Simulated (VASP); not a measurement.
Input of a VASP 6.6.1 run:

INCAR

```
SYSTEM = NiMoIrPdW
PREC     = Accurate       ! precision mode
ENCUT    = 600            ! plane-wave cutoff, eV
EDIFF    = 1E-6           ! SCF threshold, eV
ISMEAR   = 0              ! smearing method
SIGMA    = 0.2            ! smearing width, eV
LREAL    = .FALSE.        ! projectors in reciprocal space
LASPH    = .TRUE.         ! aspherical terms in the spheres
NELM     = 200            ! most SCF steps
ALGO     = Normal         ! electronic algorithm
ISIF     = 2              ! what is computed and relaxed
LWAVE    = .FALSE.        ! write WAVECAR
LCHARG   = .FALSE.        ! write CHGCAR
ISPIN    = 2              ! spin polarisation
MAGMOM   = 2 0 0 0 0      ! initial moments
LORBIT   = 11             ! projections on sites
LMAXMIX  = 4              ! l up to which the mixer works
GGA      = PE             ! functional
NBANDS   = 40             ! bands
GGA_COMPAT= .FALSE.
```

The input KPOINTS:

```
Automatic mesh
0
G
  4 4 4
  0 0 0
```

File POSCAR:

```
NiMoIrPdW
1.0
    4.5282218748      0.0000000000      0.0000000000
    0.0000000000      4.6848899911      0.0000000000
    0.0000000000      0.0000000000      4.7232070628
Ni Mo Pd Ir W
1 1 1 1 1
Direct
    0.5000000000      0.0000000000      0.0000000000
    0.0000000000      0.5000000000      0.5000000000
    0.0000000000      0.0000000000      0.0000000000
    0.5000000000      0.0000000000      0.5000000000
    0.0000000000      0.5000000000      0.0000000000
```

Potentials or basis: VASP PAW PBE potentials, release 64 (Ni, Mo_sv, Pd, Ir, W_sv).

Launch:

```console
$ cat potpaw_PBE.64/Ni/POTCAR potpaw_PBE.64/Mo_sv/POTCAR potpaw_PBE.64/Pd/POTCAR potpaw_PBE.64/Ir/POTCAR potpaw_PBE.64/W_sv/POTCAR > POTCAR
$ mpirun -np 1 vasp_std > vasp.out
```

Question: What does it give for the pressure?

Answer: 0.6 GPa.

Question: Estimate the net moment.

Answer: 1.23 μB per cell.

Question: Predict the site moments.

Answer: Ni +0.56; Mo -0.08; Pd -0.00; Ir +0.70; W +0.06 μB.

Stress tensor (GPa, compression positive):
```
0.11 0.00 0.00
0.00 0.67 0.00
0.00 0.00 0.92
```

Timing: the PBE single point behind this (5 atoms in its input) took 27 min of wall time on one MPI rank of virtual AMD Turin. The host was shared with other jobs, which can slow a run.
